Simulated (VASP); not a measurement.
# Zn2Cd3Se (P4/mmm) in VASP: single point with PBE

Aim: the single point of Zn2Cd3Se with PBE.

Everything below comes from runs of VASP 6.6.1. Logs are shortened: lines on timing, memory, paths and dates and some standing lists are left out, and cuts for length are marked.

## 1. The cell of the first run

It takes space group P4/mmm (No. 123, tetragonal). Conventional cell: a = 3.393 Å, b = 3.393 Å, c = 10.896 Å, α = 90.00°, β = 90.00°, γ = 90.00°. Within 3.9 Å of Zn (site symmetry 4mm) lie 8 Cd at 2.96 to 2.98 Å and 5 Zn at 3.39 to 3.47 Å and 1 Se at 3.71 Å. Cd (site symmetry 4mm) has 4 Zn at 2.98 Å and 4 Se at 3.09 Å and 6 Cd at 3.39 to 3.89 Å within 3.9 Å. Within 3.9 Å of Cd (site symmetry 4/mmm) lie 8 Zn at 2.96 Å and 6 Cd at 3.39 to 3.50 Å. Within 4.1 Å of Se (site symmetry 4/mmm) lie 8 Cd at 3.09 Å and 4 Se at 3.39 Å and 2 Zn at 3.71 Å.

The cell was generated, and may not be a known phase.

## 2. Single point, PBE

INCAR

```
SYSTEM = Zn2Cd3Se
ALGO     = Normal         ! electronic algorithm
EDIFF    = 1E-6           ! SCF threshold, eV
ENCUT    = 500            ! plane-wave cutoff, eV
GGA      = PE             ! functional
GGA_COMPAT= .FALSE.      
ISIF     = 2              ! what is computed and relaxed
ISMEAR   = 0              ! smearing method
LASPH    = .TRUE.         ! aspherical terms in the spheres
LCHARG   = .FALSE.        ! write CHGCAR
LREAL    = .FALSE.        ! projectors in reciprocal space
LWAVE    = .FALSE.        ! write WAVECAR
NBANDS   = 42             ! bands
NELM     = 120            ! most SCF steps
PREC     = Accurate       ! precision mode
SIGMA    = 0.2            ! smearing width, eV
```

KPOINTS

```
k-points
0
G
  5 5 2
  0 0 0
```

POSCAR

```
Zn2Cd3Se
1.0
    3.3928618568      0.0000000000      0.0000000000
    0.0000000000      3.3928618568      0.0000000000
    0.0000000000      0.0000000000     10.8958328612
Zn Cd Se
2 3 1
Direct
    0.0000000000      0.0000000000      0.3408446753
    0.0000000000      0.0000000000      0.6591553247
    0.5000000000      0.5000000000      0.1784665872
    0.5000000000      0.5000000000      0.5000000000
    0.5000000000      0.5000000000      0.8215334128
    0.0000000000      0.0000000000      0.0000000000
```

Potentials or basis: VASP PAW PBE potentials, release 64 (Zn, Cd, Se).

Launch:

```
cat potpaw_PBE.64/Zn/POTCAR potpaw_PBE.64/Cd/POTCAR potpaw_PBE.64/Se/POTCAR > POTCAR
mpirun -np 1 vasp_std > vasp.out
```

OUTCAR:

```text
SYSTEM = Zn2Cd3Se
   EDIFF = 1E-6
   ENCUT = 500
   GGA = PE
   ISIF = 2
   ISMEAR = 0
   LASPH = .TRUE.
   LREAL = .FALSE.
   NELM = 120
   PREC = Accurate

 ion  position               nearest neighbor table
   1  0.000  0.000  0.341-   4 2.96   4 2.96   4 2.96   4 2.96   3 2.98   3 2.98   3 2.98   3 2.98

   2  0.000  0.000  0.659-   4 2.96   4 2.96   4 2.96   4 2.96   5 2.98   5 2.98   5 2.98   5 2.98

   3  0.500  0.500  0.178-   1 2.98   1 2.98   1 2.98   1 2.98   6 3.09   6 3.09   6 3.09   6 3.09
                             4 3.50
   4  0.500  0.500  0.500-   1 2.96   2 2.96   1 2.96   2 2.96   1 2.96   2 2.96   1 2.96   2 2.96
                             3 3.50   5 3.50
   5  0.500  0.500  0.822-   2 2.98   2 2.98   2 2.98   2 2.98   6 3.09   6 3.09   6 3.09   6 3.09
                             4 3.50
   6  0.000  0.000  0.000-   3 3.09   5 3.09   3 3.09   5 3.09   3 3.09   5 3.09   3 3.09   5 3.09

  LATTYP: Found a simple tetragonal cell.
 ALAT       =     3.3928618568
 C/A-ratio  =     3.2113989078

  Lattice vectors:

 A1 = (   3.3928618568,   0.0000000000,   0.0000000000)
 A2 = (   0.0000000000,   3.3928618568,   0.0000000000)
 A3 = (   0.0000000000,   0.0000000000,  10.8958328612)

Analysis of symmetry for initial positions (statically):
=====================================================================
 Subroutine PRICEL returns:
 Original cell was already a primitive cell.

 Routine SETGRP: Setting up the symmetry group for a
 simple tetragonal supercell.

 Subroutine GETGRP returns: Found 16 space group operations
 (whereof 16 operations were pure point group operations)
 out of a pool of 16 trial point group operations.

The static configuration has the point symmetry D_4h.

Analysis of symmetry for dynamics (positions and initial velocities):
=====================================================================
 Subroutine PRICEL returns:
 Original cell was already a primitive cell.

 Routine SETGRP: Setting up the symmetry group for a
 simple tetragonal supercell.

 Subroutine GETGRP returns: Found 16 space group operations
 (whereof 16 operations were pure point group operations)
 out of a pool of 16 trial point group operations.

The dynamic configuration has the point symmetry D_4h.

 Subroutine INISYM returns: Found 16 space group operations
 (whereof 16 operations are pure point group operations),
 and found     1 'primitive' translations

----------------------------------------------------------------------------------------

                                     Primitive cell

  volume of cell :     125.4275

  direct lattice vectors                    reciprocal lattice vectors
     3.392861857  0.000000000  0.000000000     0.294736433  0.000000000  0.000000000
     0.000000000  3.392861857  0.000000000     0.000000000  0.294736433  0.000000000
     0.000000000  0.000000000 10.895832861     0.000000000  0.000000000  0.091778207

  length of vectors
     3.392861857  3.392861857 10.895832861     0.294736433  0.294736433  0.091778207

  position of ions in fractional coordinates (direct lattice)
     0.000000000  0.000000000  0.340844675
     0.000000000  0.000000000  0.659155325
     0.500000000  0.500000000  0.178466587
     0.500000000  0.500000000  0.500000000
     0.500000000  0.500000000  0.821533413
     0.000000000  0.000000000  0.000000000

  ion indices of the primitive-cell ions
   primitive index   ion index
                 1           1
                 2           2
                 3           3
                 4           4
                 5           5
                 6           6

----------------------------------------------------------------------------------------

 KPOINTS: k-points

Automatic generation of k-mesh.
 Grid dimensions read from file:
 generate k-points for:    5    5    2

 Generating k-lattice:

  Cartesian coordinates                     Fractional coordinates (reciprocal lattice)
     0.058947287  0.000000000  0.000000000     0.200000000  0.000000000  0.000000000
     0.000000000  0.058947287  0.000000000     0.000000000  0.200000000  0.000000000
     0.000000000  0.000000000  0.045889103     0.000000000  0.000000000  0.500000000

  Length of vectors
     0.058947287  0.058947287  0.045889103

  Shift w.r.t. Gamma in fractional coordinates (k-lattice)
     0.000000000  0.000000000  0.000000000

 Subroutine IBZKPT returns following result:
 ===========================================

 Found     12 irreducible k-points:

 Following reciprocal coordinates:
            Coordinates               Weight
  0.000000  0.000000  0.000000      1.000000
  0.200000  0.000000  0.000000      4.000000
  0.400000  0.000000  0.000000      4.000000
  0.200000  0.200000  0.000000      4.000000
  0.400000  0.200000  0.000000      8.000000
  0.400000  0.400000  0.000000      4.000000
  0.000000  0.000000  0.500000      1.000000
  0.200000  0.000000  0.500000      4.000000
  0.400000  0.000000  0.500000      4.000000
  0.200000  0.200000  0.500000      4.000000
  0.400000  0.200000  0.500000      8.000000
  0.400000  0.400000  0.500000      4.000000
   k-points           NKPTS =     12   k-points in BZ     NKDIM =     12   number of bands    NBANDS=     42
   number of dos      NEDOS =    301   number of ions     NIONS =      6
   total plane-waves  NPLWV =  62720
   dimension x,y,z NGX =    28 NGY =   28 NGZ =   80
   dimension x,y,z NGXF=    56 NGYF=   56 NGZF=  160
   ions per type =               2   3   1
   NGX,Y,Z   is equivalent  to a cutoff of  13.72, 13.72, 12.21 a.u.
   NGXF,Y,Z  is equivalent  to a cutoff of  27.44, 27.44, 24.41 a.u.
 SYSTEM =  Zn2Cd3Se
   PREC   = accura    normal or accurate (medium, high low for compatibility)
   ISTART =      0    job   : 0-new  1-cont  2-samecut
   ICHARG =      2    charge: 1-file 2-atom 10-const
   ISPIN  =      1    spin polarized calculation?
   LNONCOLLINEAR =      F non collinear calculations
   LSORBIT =      F    spin-orbit coupling
   LASPH  =      T    aspherical Exc in radial PAW
   ENCUT  =  500.0 eV  36.75 Ry    6.06 a.u.   6.19  6.19 19.87*2*pi/ulx,y,z
   NELM   =    120;   NELMIN=  2; NELMDL= -5     # of ELM steps
   EDIFF  = 0.1E-05   stopping-criterion for ELM
   LREAL  =      F    real-space projection
   EDIFFG = 0.1E-04   stopping-criterion for IOM
   NSW    =      0    number of steps for IOM
   IBRION =     -1    ionic relax: 0-MD 1-quasi-New 2-CG
   NFREE  =      0    steps in history (QN), initial steepest desc. (CG)
   ISIF   =      2    stress and relaxation
   ISYM   =      2    0-nonsym 1-usesym 2-fastsym
   POTIM  = 0.5000    time-step for ionic-motion
   TEBEG  =    0.0;   TEEND  =   0.0 temperature during run
   PSTRESS=    0.0 pullay stress
   NELECT =      66.0000    total number of electrons
   NUPDOWN=      -1.0000    fix difference up-down
   EMIN   =  10.00;   EMAX   =-10.00  energy-range for DOS
   EFERMI =   0.00;   METHOD = LEGACY
   ISMEAR =     0;   SIGMA  =   0.20  broadening in eV -4-tet -1-fermi 0-gaus
   EFERMI_NEDOS =   21; number of points for ismear=-14 and -15
   IALGO  =     38    algorithm
   IMIX   =      4    mixing-type and parameters
     AMIX     =   0.40;   BMIX     =  1.00
     AMIX_MAG =   1.60;   BMIX_MAG =  1.00
  volume/ion in A,a.u.               =      20.90       141.07
  Fermi-wavevector in a.u.,A,eV,Ry     =   1.321677  2.497607 23.767053  1.746829
  Thomas-Fermi vector in A             =   2.451413
   LORBIT       =      0    0 simple, 1 ext, 2 COOP (PROOUT), +10 PAW based schemes
   GGA     = PE    functional components
   LHFCALC =     F    Hartree Fock is set to
   AEXX    =    0.0000 exact exchange contribution
   IVDW    =     0    specifies the selected vdW correction
   LEPSILON=     F    determine dielectric tensor
   LRPA    =     F    only Hartree local field effects (RPA)
 non-spin polarized calculation
 Gauss-broadening in eV      SIGMA  =   0.20
  energy-cutoff  :      500.00
  volume of cell :      125.43
 maximum number of plane-waves:      3216
 NGX is ok and might be reduce to    28

 number of electron      65.9999973 magnetization

 Free energy of the ion-electron system (eV)
  ---------------------------------------------------
  ext. energy  EPLUGINS =         0.00000000
  ---------------------------------------------------
  free energy    TOTEN  =        -7.55618526 eV

  energy without entropy =       -7.52839649  energy(sigma->0) =       -7.54229088

 E-fermi :   2.6660     XC(G=0): -10.6664

 val. band max:        2.5815054398   @ k =   0.2000   0.0000   0.5000
 cond. band min:       2.9640446141   @ k =   0.4000   0.4000   0.5000
 fundamental gap:      0.3825391743
 Fermi energy:         2.6660326360

 k-point     1 :       0.0000    0.0000    0.0000
  band No.  band energies     occupation
      1     -10.9510      2.00000
      2      -6.3494      2.00000
      3      -6.2882      2.00000
      4      -6.2483      2.00000
      5      -6.2340      2.00000
      6      -6.1105      2.00000
[... 34 lines left out ...]
     41       9.4170      0.00000
     42      10.1842      0.00000

 k-point     2 :       0.2000    0.0000    0.0000
  band No.  band energies     occupation
      1     -10.6906      2.00000
      2      -6.2779      2.00000
      3      -6.1821      2.00000
      4      -6.1818      2.00000
      5      -6.1665      2.00000
      6      -6.1041      2.00000
[... 34 lines left out ...]
     41       9.3862      0.00000
     42      10.9246      0.00000

 k-point     3 :       0.4000    0.0000    0.0000
  band No.  band energies     occupation
      1     -10.1907      2.00000
      2      -6.3598      2.00000
      3      -6.2081      2.00000
      4      -6.1375      2.00000
      5      -6.1113      2.00000
      6      -6.0285      2.00000
[... 357 lines left out ...]
      4      -6.0817      2.00000
      5      -6.0585      2.00000
      6      -6.0463      2.00000
[... 34 lines left out ...]
     41       8.6344      0.00000
     42       8.7271      0.00000

 k-point    12 :       0.4000    0.4000    0.5000
  band No.  band energies     occupation
      1      -9.5104      2.00000
      2      -6.3827      2.00000
      3      -6.2584      2.00000
      4      -6.2322      2.00000
      5      -6.2090      2.00000
      6      -6.0921      2.00000
[... 34 lines left out ...]
     41       6.3182      0.00000
     42       7.3336      0.00000

------------------------ aborting loop because EDIFF is reached ----------------------------------------

  FORCE on cell =-STRESS in cart. coord.  units (eV):
  Direction    XX          YY          ZZ          XY          YZ          ZX
  --------------------------------------------------------------------------------------
  -------------------------------------------------------------------------------------
  Total       -0.0720237     -0.0720237      0.4575953      0.0000000      0.0000000     -0.0000000
  in kB       -0.9200112     -0.9200112      5.8452000      0.0000000      0.0000000     -0.0000000
  external PRESSURE =       1.3350592 kB  Pullay stress =       0.0000000 kB

 VOLUME and BASIS-vectors are now :
 -----------------------------------------------------------------------------
  energy-cutoff  :      500.00
  volume of cell :      125.43
      direct lattice vectors                 reciprocal lattice vectors
     3.392861857  0.000000000  0.000000000     0.294736433  0.000000000  0.000000000
     0.000000000  3.392861857  0.000000000     0.000000000  0.294736433  0.000000000
     0.000000000  0.000000000 10.895832861     0.000000000  0.000000000  0.091778207

 POSITION                                       TOTAL-FORCE (eV/Angst)
 -----------------------------------------------------------------------------------
      0.00000      0.00000      3.71379         0.000000      0.000000     -0.021009
      0.00000      0.00000      7.18205        -0.000000      0.000000      0.021009
      1.69643      1.69643      1.94454        -0.000000     -0.000000      0.032621
      1.69643      1.69643      5.44792        -0.000000      0.000000      0.000000
      1.69643      1.69643      8.95129        -0.000000      0.000000     -0.032621
      0.00000      0.00000      0.00000        -0.000000      0.000000      0.000000
 -----------------------------------------------------------------------------------
    total drift:                                0.000000      0.000000     -0.000000

  FREE ENERGIE OF THE ION-ELECTRON SYSTEM (eV)
  ---------------------------------------------------
  free  energy   TOTEN  =        -7.5561852628 eV

  energy  without entropy=       -7.5283964884  energy(sigma->0) =       -7.54229088
```

It took 65 s on 1 thread of Intel Xeon 8481C, shared host; peak memory 0.26 GiB.

Results:

| Item | Value |
| --- | --- |
| Free energy | -7.5562 eV |
| Pressure | 0.1 GPa |
| Largest force | 0.033 eV/Å |
| Band gap on the k mesh | zero (bands 33 and 34 overlap by 1.80 eV) |

Forces on the atoms (eV/Å):
```
Zn   0.000  0.000 -0.021
Zn   0.000  0.000  0.021
Cd   0.000  0.000  0.033
Cd   0.000  0.000  0.000
Cd   0.000  0.000 -0.033
Se   0.000  0.000  0.000
```

Levels at points of the mesh, in eV from the Fermi level:
```csv
k point,band 29,band 30,band 31,band 32,band 33,band 34,band 35,band 36,band 37,band 38
"(0.00, 0.00, 0.00)",-4.12,-4.05,-0.33,-0.33,0.97,1.65,4.73,4.73,5.84,5.84
"(0.00, 0.00, 0.50)",-5.72,-1.69,-1.36,-0.33,-0.33,3.19,4.55,4.55,4.87,6.42
```

Caveat: the k points lie up to 0.37 Å⁻¹ apart, too coarse for converged energies and pressures of a metal.

The gap in the log of VASP goes by the Fermi energy; the results here count the filled bands.